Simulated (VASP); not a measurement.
Si: single point with LDA

Crystal: Si.

```xyz
1
Lattice="2.5550 0.0000 0.0000 -1.2775 2.2127 0.0000 0.0000 0.0000 2.3430" Properties=species:S:1:pos:R:3 pbc="T T T"
Si    0.0000    0.0000    0.0000
```

This cell differs from its parent crystal: strain -0.025 along x and y, -0.050 along z.

```yaml
Program: VASP 6.6.1
Task: single point
Functional: LDA
Potentials_or_basis: VASP PAW LDA potentials, release 64 (Si)
Cutoff: 500 eV
k_mesh: 24 × 24 × 20
Occupations: gaussian, width 0.15 eV
Spin: no spin polarisation
```

```json
{"Pressure": "14.5 GPa", "Band gap on the k mesh": "zero (bands 2 and 3 overlap by 12.99 eV)"}
```

Stress tensor (GPa, compression positive):
```
11.02  0.00  0.00
 0.00 11.02  0.00
 0.00  0.00 21.34
```

Levels at points of the mesh, in eV from the Fermi level:
```csv
k point,band 1,band 2,band 3,band 4,band 5
"(0.00, 0.00, 0.00)",-15.05,7.82,9.53,10.80,10.80
"(0.50, 0.00, 0.00)",-8.12,-7.51,5.21,6.37,14.82
"(0.00, 0.00, 0.50)",-9.29,-7.88,15.19,15.19,15.56
"(0.50, 0.00, 0.50)",-2.92,-2.47,-1.40,1.03,9.62
```

Wall time 29 s on 1 thread of Intel Xeon 8481C (shared host), peak memory 0.16 GiB.

Caveat: the cell differs from its parent crystal (strain -0.025 along x and y, -0.050 along z); the stress differs along the axes, from 11 to 21 GPa.
